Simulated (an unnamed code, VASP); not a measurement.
# BN in VASP and in the unnamed code

```xyz
2
Lattice="0.0000 1.8050 1.8050 1.8050 0.0000 1.8050 1.8050 1.8050 0.0000" Properties=species:S:1:pos:R:3 pbc="T T T"
B     0.0000    0.0000    0.0000
N     0.9025    0.9025    0.9025
```

Alike in both runs: task relaxation of cell and atoms; functional LDA; k mesh 10 × 10 × 10; occupations gaussian, width 0.1 eV; no spin polarisation.

|  | VASP | unnamed code |
| --- | --- | --- |
| version | VASP 6.6.1 | unnamed code |
| potentials or method | VASP PAW LDA potentials, release 64 (B, N), cutoff 600 eV | scalar-relativistic, plane waves, PAW |
| valence electrons in the cell | 8 | 8 |

```tsv
	VASP	unnamed code	unnamed code less VASP
gap on the k mesh at the Fermi level, each at its own relaxed structure (eV)	4.38	4.39	+0.014
relaxed volume (Å³/atom)	5.75	5.74	-0.013
relaxed cell length with the largest relative difference (Å)	2.533	2.532	-0.0019
```

LDA's correlation is that of Perdew and Zunger in VASP and of Perdew and Wang (1992) in the unnamed code.

Cost of the runs:

|  | VASP | unnamed code |
| --- | --- | --- |
| wall time | not given | 0.64 s |
| run on | 1 core | 4 threads |
| processor | Intel Xeon 6975P-C (Granite Rapids) | Intel Xeon 6975P-C (Granite Rapids) |
| launch command | `mpirun -np 1 vasp_std > vasp.out` | `dft run input.yaml --threads 4 --pin off --max-ram 10240MiB --backend cpu --events-out ev --progress --plain --runs-dir out` |

Each run was timed once on a shared host, so it is rough. The unnamed code's time covers its whole relaxation, of 4 steps. The unnamed code was a development build.
